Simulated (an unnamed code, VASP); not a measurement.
## Ba2ZnP2: VASP beside the unnamed code

File INCAR:

```
PREC = Accurate
ENCUT = 600
EDIFF = 1E-6
ISMEAR = 0
SIGMA = 0.2
LREAL = False
LASPH = True
NELM = 100
ALGO = Normal
ISIF = 3
LWAVE = False
LCHARG = False
GGA = PE
IBRION = 2
NSW = 36
EDIFFG = -0.08
```

File KPOINTS:

```
regular mesh
0
Gamma
  3 3 2
```

Contents of POSCAR:

```
Ba2ZnP2
1.0
    5.4351447500      0.0000000000      0.0000000000
    0.0000000000      5.4351447500      0.0000000000
    0.0000000000      0.0000000000      8.5828674300
Ba Zn P
4 2 4
Direct
    0.7670886100      0.7670886100      0.5000000000
    0.2329113900      0.2329113900      0.5000000000
    0.7670886100      0.2329113900      0.0000000000
    0.2329113900      0.7670886100      0.0000000000
    0.5000000000      0.5000000000      0.7500000000
    0.5000000000      0.5000000000      0.2500000000
    0.2349110100      0.2349110100      0.0000000000
    0.7650889900      0.7650889900      0.0000000000
    0.2349110100      0.7650889900      0.5000000000
    0.7650889900      0.2349110100      0.5000000000
```

Input for the unnamed code:

```yaml
crystal:
  lattice:
    - [5.43514475, 0.0, 0.0]
    - [0.0, 5.43514475, 0.0]
    - [0.0, 0.0, 8.58286743]
  atoms:
    - { symbol: Ba, position: [0.76708861, 0.76708861, 0.5] }
    - { symbol: Ba, position: [0.23291139, 0.23291139, 0.5] }
    - { symbol: Ba, position: [0.76708861, 0.23291139, 0.0] }
    - { symbol: Ba, position: [0.23291139, 0.76708861, 0.0] }
    - { symbol: Zn, position: [0.5, 0.5, 0.75] }
    - { symbol: Zn, position: [0.5, 0.5, 0.25] }
    - { symbol: P, position: [0.23491101, 0.23491101, 0.0] }
    - { symbol: P, position: [0.76508899, 0.76508899, 0.0] }
    - { symbol: P, position: [0.23491101, 0.76508899, 0.5] }
    - { symbol: P, position: [0.76508899, 0.23491101, 0.5] }
basis:
  ecutwfc: 420
kpoints:
  mp_grid: { grid: [3, 3, 2] }
hamiltonian:
  xc: pbe
scf:
  occupations: { method: gaussian, width: 0.2 }
  lower_state_search: "off"
output:
  forces: true
  stress: true
  eigenvalues: true
relax:
  adjacent_minimum: "off"
  f_tol: 0.08
  max_steps: 16
  cell: { stress_tol: 0.8 }
```

Alike in both runs: task relaxation of cell and atoms; functional PBE; k mesh 3 × 3 × 2; occupations gaussian, width 0.2 eV; no spin polarisation.

```csv
,VASP,unnamed code
version,VASP 6.6.1,unnamed code
potentials or method,"VASP PAW PBE potentials, release 64 (Ba_sv, Zn, P), cutoff 600 eV","scalar-relativistic, plane waves, PAW"
valence electrons in the cell,84,84
```

The unnamed code gave:

```
gap on the k mesh at the Fermi level, each at its own relaxed structure (eV) : 0.79
relaxed volume (Å³/atom)                                                     : 29.25
relaxed cell length with the largest relative difference (Å)                 : 6.741
```

Task: Estimate VASP's values.

Result: gap on the k mesh at the Fermi level, each at its own relaxed structure (eV): 0.70; relaxed volume (Å³/atom): 29.62; relaxed cell length with the largest relative difference (Å): 6.788.

Spin-orbit coupling is off throughout. Noted on VASP's run: the volume moved by over 15 %.

How long it took:

|  | VASP | unnamed code |
| --- | --- | --- |
| wall time | not given | 99 s |
| run on | 1 core | 1 thread |
| processor | AMD EPYC 9R14 (Zen 4) | Arm Neoverse V2 |
| launch command | `mpirun -np 1 vasp_std > vasp.out` | `dft run input.yaml --threads 1 --pin off --max-ram 2560MiB --backend cpu --events-out ev --progress --plain --runs-dir out` |

Each time is that of a single run on a host shared with other jobs, which can slow it. The unnamed code's time covers its whole relaxation, of 12 steps. The unnamed code was a development build. These times show the scale of the cost.
